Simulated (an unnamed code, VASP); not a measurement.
One calculation of Zn, two programs

File INCAR:

```
PREC = Accurate
ENCUT = 600
EDIFF = 1E-6
ISMEAR = 0
SIGMA = 0.1
LREAL = F
LASPH = T
NELM = 80
ALGO = Fast
ISIF = 3
LWAVE = F
LCHARG = F
GGA = PE
IBRION = 2
NSW = 100
EDIFFG = -0.01
```

KPOINTS

```
regular mesh
0
Gamma
  22 22 20
```

POSCAR

```
Zn
1.0
    2.5814347954      0.0000000000      0.0000000000
    0.0000000000      2.5814347954      0.0000000000
    0.0000000000      0.0000000000      2.6449270254
Zn
1
Direct
    0.0000000000      0.0000000000      0.0000000000
```

Input for the unnamed code:

```yaml
crystal:
  lattice:
    - [2.5814347954, 0.0, 0.0]
    - [0.0, 2.5814347954, 0.0]
    - [0.0, 0.0, 2.6449270254]
  atoms:
    - { symbol: Zn, position: [0.0, 0.0, 0.0] }
basis:
  ecutwfc: 420
kpoints:
  mp_grid: { grid: [22, 22, 20] }
hamiltonian:
  xc: pbe
scf:
  occupations: { method: gaussian, width: 0.1 }
output:
  forces: true
  stress: true
  eigenvalues: true
relax:
  adjacent_minimum: "off"
  f_tol: 0.01
  max_steps: 80
  cell: { stress_tol: 0.05 }
```

Alike in both runs: task relaxation of cell and atoms; functional PBE; k mesh 22 × 22 × 20; occupations gaussian, width 0.1 eV; no spin polarisation.

|  | VASP | unnamed code |
| --- | --- | --- |
| version | VASP 6.6.1 | unnamed code |
| potentials or method | VASP PAW PBE potentials, release 64 (Zn) | scalar-relativistic, plane waves, PAW |
| plane-wave cutoff (eV) | 600 | 420 |
| valence electrons in the cell | 12 | 12 |

The unnamed code gave:

- gap on the k mesh at the Fermi level, each at its own relaxed structure (eV): none
- relaxed volume (Å³/atom): 18.18
- relaxed length of the cell vector where the two differ most in proportion (Å): 2.636

Question: What did VASP give for the same quantities?

Answer: gap on the k mesh at the Fermi level, each at its own relaxed structure (eV): none; relaxed volume (Å³/atom): 18.26; relaxed length of the cell vector where the two differ most in proportion (Å): 2.641.

A gap of «none» marks a metal or a gap that the smearing closes.
